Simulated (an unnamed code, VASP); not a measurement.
## Sb: VASP beside the unnamed code

File INCAR:

```
SYSTEM = Sb
  PREC = Accurate
  ENCUT = 500
  EDIFF = 1E-6
  ISMEAR = -4
  SIGMA = 0.1
  LREAL = .FALSE.
  LASPH = .TRUE.
  NELM = 120
  ALGO = Normal
  ISIF = 2
  LWAVE = .FALSE.
  LCHARG = .TRUE.
  GGA = PE
  LELF = .TRUE.
  LVHAR = .TRUE.
  NBANDS = 12
  GGA_COMPAT = .FALSE.
```

Contents of KPOINTS:

```
Automatic mesh
0
G
  6 4 4
  0 0 0
```

The input POSCAR:

```
Sb
1.0
    3.1224020000      0.0000000000      0.0000000000
    0.0000000000      4.3475180000      0.0000000000
   -0.0389150000      0.0000000000      4.4058520000
Sb
2
Direct
    0.9886110000      0.7500000000      0.7588340000
    0.0113890000      0.2500000000      0.2411660000
```

Input for the unnamed code:

```yaml
crystal:
  lattice:
    - [3.122402, 0.0, 0.0]
    - [0.0, 4.347518, 0.0]
    - [-0.038915, 0.0, 4.405852]
  atoms:
    - { symbol: Sb, position: [0.988611, 0.75, 0.758834] }
    - { symbol: Sb, position: [0.011389, 0.25, 0.241166] }
basis:
  ecutwfc: 420
kpoints:
  mp_grid: { grid: [6, 4, 4] }
hamiltonian:
  xc: pbe
scf:
  occupations: { method: tetrahedron_uncorrected }
output:
  forces: true
  stress: true
  eigenvalues: true
```

Alike in both runs: task single point; functional PBE; k mesh 6 × 4 × 4; no spin polarisation.

|  | VASP | unnamed code |
| --- | --- | --- |
| version | VASP 6.6.1 | unnamed code |
| potentials or method | VASP PAW PBE potentials, release 64 (Sb) | scalar-relativistic, plane waves, PAW |
| plane-wave cutoff (eV) | 500 | 420 |
| occupations | tetrahedron | tetrahedron-uncorrected |
| valence electrons in the cell | 10 | 30 |

The unnamed code gave:

| Property | Result |
| --- | --- |
| gap on the k mesh at the Fermi level (eV) | none |
| pressure (GPa) | 1.6 |
| traceless stress, the component that is largest in VASP (GPa) | 1.03 |
| rms of the force components (eV/Å) | 0.080 |

Problem. Which values does VASP return?

Solution. gap on the k mesh at the Fermi level (eV): none; pressure (GPa): 1.6; traceless stress, the component that is largest in VASP (GPa): 1.00; rms of the force components (eV/Å): 0.063.

Atom by atom the forces differ by 0.018 eV/Å (rms over components). A gap of «none» marks a metal or a gap that the smearing closes. VASP's potentials hold 10 valence electrons a cell and the unnamed code's 30, so a difference there can come from the potentials and not from the codes. The unnamed code's warnings: band table not solved further.

The k mesh is coarse, so the values compare programs but aren't converged. Neither program's run includes spin-orbit coupling.

How long it took:

- unnamed code: 7 s of wall time on 1 thread (processor not recorded), started by `dft run input.yaml --threads 1 --pin off --max-ram 1331MiB --backend cpu --events-out ev --progress --plain --runs-dir out`.

Each run was timed once on a shared host, so it is rough. A time includes anything else that the run computed. The unnamed code was a development build.
